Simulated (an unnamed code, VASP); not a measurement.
**SnO in VASP and in the unnamed code**

```
CELL_PARAMETERS angstrom
3.82016 0.00000 0.00000
0.00000 3.82016 0.00000
0.00000 0.00000 22.22608
ATOMIC_POSITIONS crystal
Sn 0.75000 0.25000 0.20246
Sn 0.25000 0.75000 0.30878
Sn 0.62500 0.12500 0.54724
Sn 0.12500 0.62500 0.65356
O 0.25000 0.25000 0.25562
O 0.75000 0.75000 0.25562
O 0.12500 0.12500 0.60040
O 0.62500 0.62500 0.60040
```

Alike in both runs: task single point; functional PBE; dispersion D3(BJ); k mesh 7 × 7 × 1; occupations gaussian, width 0.05 eV; no spin polarisation.

|  | VASP | unnamed code |
| --- | --- | --- |
| version | VASP 6.6.1 | unnamed code |
| potentials or method | VASP PAW PBE potentials, release 64 (Sn_d, O) | scalar-relativistic, plane waves, PAW |
| plane-wave cutoff (eV) | 520 | 420 |
| valence electrons in the cell | 80 | 80 |

|  | VASP | unnamed code | unnamed code less VASP |
| --- | --- | --- | --- |
| gap on the k mesh at the Fermi level (eV) | 2.76 | 2.80 | +0.041 |
| least direct gap on the mesh (eV) | 2.79 | 2.83 | +0.040 |
| rms of the force components (eV/Å) | 0.048 | 0.012 | -0.0356 |

The unnamed code's warnings: xc potential rough in thin density.

How long it took:

|  | VASP | unnamed code |
| --- | --- | --- |
| wall time | not given | 6.5 s |
| run on | 1 core | 2 threads |
| processor | virtual AMD Turin | AMD EPYC 9R45 (Zen 5) |
| launch command | `mpirun -np 1 vasp_std > vasp.out` | `dft run input.yaml --threads 2 --pin off --max-ram 6144MiB --backend cpu --events-out ev --progress --plain --runs-dir out` |

Each run was timed once on a host shared with other jobs, which can slow it. A time includes anything else that the run computed. The unnamed code was a development build.
